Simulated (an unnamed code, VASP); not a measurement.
# Two plane-wave programs on AlW14

```
W Al
1.0
     6.36841    0.00000    0.00000
     0.00000    6.36841    0.00000
     0.00000    0.00000    6.36841
W Al
14 1
Direct
  0.99846 0.99787 0.99807
  0.00440 0.00317 0.49599
  0.24361 0.24323 0.75464
  0.00429 0.49579 0.00350
  0.24387 0.75441 0.24367
  0.99325 0.50354 0.50370
  0.25184 0.74348 0.74385
  0.49661 0.00376 0.00423
  0.75601 0.24292 0.24308
  0.50467 0.99201 0.50444
  0.74422 0.25113 0.74324
  0.50460 0.50419 0.99266
  0.74443 0.74312 0.25148
  0.74981 0.74922 0.74946
  0.37512 0.37290 0.37353
```

Alike in both runs: task single point; functional PBEsol; k mesh 3 × 3 × 3; occupations methfessel-paxton of order 1, width 0.1 eV; no spin polarisation.

|  | VASP | unnamed code |
| --- | --- | --- |
| version | VASP 6.6.1 | unnamed code |
| potentials or method | VASP PAW PBE potentials, release 64 (W_sv, Al) | plane-wave PAW DFT |
| plane-wave cutoff (eV) | 400 | 420 |
| valence electrons in the cell | 199 | 199 |

```tsv
	VASP	unnamed code	unnamed code less VASP
rms of the force components (eV/Å)	0.055	0.061	+0.0066
```

VASP's potentials were made for PBE, not for PBEsol, and the unnamed code warns of the same on its side. With one functional, cell and mesh, what is left measures potentials, basis and numerics.

Neither program's run includes spin-orbit coupling.

Cost of the runs:

- unnamed code: 2.9 s of wall time on 8 threads of an Intel Xeon 6975P-C (Granite Rapids), started by `dft run input.yaml --threads 8 --pin off --max-ram 18841MiB --backend cpu --events-out ev --progress --plain --runs-dir out`.

Each time is that of a single run on a shared host, so it is rough. A time includes anything else that the run computed. The unnamed code was a development build.
